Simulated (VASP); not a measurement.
The system is ZnBrF, a slab with vacuum.

```
Zn F Br
1.0
     3.36889    0.00000    0.00000
    -1.68444    2.91754    0.00000
     0.00000    0.00000   28.95117
Zn F Br
1 1 1
Direct
  0.33333 0.66667 0.31861
  0.66667 0.33333 0.35445
  0.66667 0.33333 0.25954
```

Base run:

```yaml
Program: VASP 6.6.1
Functional: r2SCAN
Potentials_or_basis: VASP PAW PBE potentials, release 64 (Zn, F, Br)
Cutoff: 520 eV
k_mesh: 12 × 12 × 1
Occupations: gaussian, width 0.01 eV
Spin: no spin polarisation
```

Its results: band gap on the k mesh 1.66 eV, direct; largest force 0.042 eV/Å.

Question: The run is repeated on the same cell with these changes: functional from r2SCAN to PBE; further incar settings from ALGO = Normal; EDIFF = 1e-06; NBANDS = 20 to ALGO = Normal; EDIFF = 1e-07; NBANDS = 20. What comes out?

Answer: Band gap on the k mesh 1.22 eV, direct; largest force 0.277 eV/Å.

Caveats: the PAW data sets were made with another functional, which shifts forces and pressure a little (some runs).

A k mesh can miss the band edges.

Wall-clock times with 3 atoms in the input: PBE single point, 2.6 min; r2SCAN single point, 8.4 min. They ran on one MPI rank of Intel Xeon Platinum 8375C (Ice Lake). Launch command: `mpirun -np 1 vasp_std > vasp.out`. This isn't a like-for-like benchmark. The hosts were shared with other jobs, which can slow a run.
